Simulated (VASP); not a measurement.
A run of VASP 6.6.1 is set up as follows.

The input INCAR:

```
SYSTEM = Al16SiH4
ALGO     = Normal         ! electronic algorithm
EDIFF    = 1E-6           ! SCF threshold, eV
ENCUT    = 400            ! plane-wave cutoff, eV
GGA      = PE             ! functional
GGA_COMPAT= .FALSE.      
ISIF     = 2              ! what is computed and relaxed
ISMEAR   = 0              ! smearing method
IVDW     = 12             ! dispersion correction
LASPH    = .TRUE.         ! aspherical terms in the spheres
LCHARG   = .FALSE.        ! write CHGCAR
LREAL    = .FALSE.        ! projectors in reciprocal space
LWAVE    = .FALSE.        ! write WAVECAR
NBANDS   = 44             ! bands
NELM     = 120            ! most SCF steps
NELMDL   = -8           
PREC     = Accurate       ! precision mode
SIGMA    = 0.1            ! smearing width, eV
```

File KPOINTS:

```
k-points
0
G
  3 3 1
  0 0 0
```

The input POSCAR:

```
Al16SiH4
1.0
    5.7275650000      0.0000000000      0.0000000000
    2.8637820000      4.9602170000      0.0000000000
    0.0000000000      0.0000000000     20.0148060000
Al Si H
16 1 4
Direct
    0.0000000000      0.0000000000      0.0499630124
    0.5000000873      0.0000000000      0.0499630124
   -0.0000000504      0.5000001008      0.0499630124
    0.5000000369      0.5000001008      0.0499630124
    0.1669220772      0.1669439059      0.1672107639
    0.6670826889      0.1664580400      0.1672332472
    0.1664275769      0.6671772626      0.1672367946
    0.6671092620      0.6671175878      0.1672353956
   -0.1652623883      0.3333487224      0.2860376463
    0.3332859231      0.3333243284      0.2860495375
   -0.1662695852      0.8338375115      0.2861126908
    0.3332770636      0.8348281940      0.2860367470
    0.0005784213      0.0006973485      0.4036381867
    0.5007586355      0.0006447299      0.4037021393
    0.0005740521      0.5008635711      0.4036580220
    0.5006807534      0.5007980498      0.4015659707
    0.4853191308      0.4821694293      0.5899570548
    0.2025906790      0.6477779097      0.5652744273
    0.6013285576      0.1994406696      0.5653653101
    0.6508564567      0.5981409684      0.5644363977
    0.4866329798      0.4834578810      0.6646447635
```

Potentials or basis: VASP PAW PBE potentials, release 64 (Al, Si, H).

Launch:

```console
$ cat potpaw_PBE.64/Al/POTCAR potpaw_PBE.64/Si/POTCAR potpaw_PBE.64/H/POTCAR > POTCAR
$ mpirun -np 1 vasp_std > vasp.out
```

Problem. Predict the largest force.

Solution. 0.006 eV/Å.

Problem. Estimate the dispersion energy per atom.

Solution. -0.206 eV.

Problem. Estimate the band gap on the k mesh.

Solution. Zero (bands 28 and 29 overlap by 0.51 eV).

Forces in eV/Å, atoms in the order of the input:
```
Al   0.001  0.001  0.005
Al   0.001  0.001  0.004
Al   0.001  0.000  0.004
Al   0.001  0.001 -0.004
Al   0.000  0.000  0.000
Al   0.000 -0.001  0.000
Al  -0.001  0.001  0.000
Al   0.001  0.001  0.000
Al   0.002 -0.001 -0.004
Al  -0.002 -0.002 -0.005
Al   0.000  0.000 -0.002
Al   0.000  0.002 -0.005
Al  -0.001  0.000  0.001
Al   0.001  0.000  0.001
Al   0.001  0.001  0.001
Al   0.000  0.000  0.001
Si  -0.001 -0.001  0.001
H    0.003 -0.003  0.002
H   -0.001  0.004  0.002
H   -0.005 -0.003  0.000
H    0.000  0.000 -0.005
```

Caveat: the k points lie up to 0.42 Å⁻¹ apart, too coarse for converged energies and pressures of a metal; there is no dipole correction, which matters where the two faces differ.

Run time: the PBE+D3(BJ) single point behind this (21 atoms in its input) took 3.1 min of wall time on one MPI rank of Intel Xeon 8481C. The host was shared, so the time is rough.
